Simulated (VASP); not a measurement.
Wanted: the native input for a VASP 6.6.1 run.

```yaml
Task: single point
Functional: PBEsol
Potentials_or_basis: VASP PAW PBE potentials, release 64 (Sc_sv, Al)
Cutoff: 520 eV
k_mesh: 12 × 12 × 12
Occupations: gaussian, width 0.15 eV
Spin: no spin polarisation
Dipole_correction: no
Further_INCAR_settings: ALGO = Fast; EDIFF = 1e-07; NBANDS = 26
```

The structure of Sc3Al lies in POSCAR:

```
Sc3Al
1.0
    4.3747949987      0.0000000000      0.0000000000
    0.0000000000      4.3747949987      0.0000000000
    0.0000000000      0.0000000000      4.3747949987
Sc Al
3 1
Direct
    0.5000000000      0.0000000000      0.5000000000
    0.0000000000      0.5342873209      0.5000000000
    0.5000000000      0.4657126791      0.0000000000
    0.0000000000      0.0000000000      0.0000000000
```

This cell differs from its parent crystal: atoms displaced along a vibrational mode.

One way to write it, as run:

INCAR

```
SYSTEM = Sc3Al
PREC = Accurate
ENCUT = 520
EDIFF = 1E-7
ISMEAR = 0
SIGMA = 0.15
LREAL = .FALSE.
LASPH = .TRUE.
NELM = 80
ALGO = Fast
ISIF = 2
LWAVE = .FALSE.
LCHARG = .FALSE.
GGA = PS
NBANDS = 26
```

KPOINTS

```
regular mesh
0
G
  12 12 12
  0 0 0
```

Potentials or basis: VASP PAW PBE potentials, release 64 (Sc_sv, Al).

Command:

```sh
$ cat potpaw_PBE.64/Sc_sv/POTCAR potpaw_PBE.64/Al/POTCAR > POTCAR
$ mpirun -np 1 vasp_std > vasp.out
```

It gave:

```
Pressure               : 0.4 GPa
Largest force          : 0.898 eV/Å
Band gap on the k mesh : zero (bands 18 and 19 overlap by 1.37 eV)
```

Caveat: the cell differs from its parent crystal (atoms displaced along a vibrational mode); the PAW data sets were made with another functional, which shifts forces and pressure a little.

Wall time 9 min on 1 thread of Intel(R) Xeon(R) Platinum 8375C CPU @ 2.90GHz (Ice Lake), with other jobs on the host, peak memory 0.47 GiB.
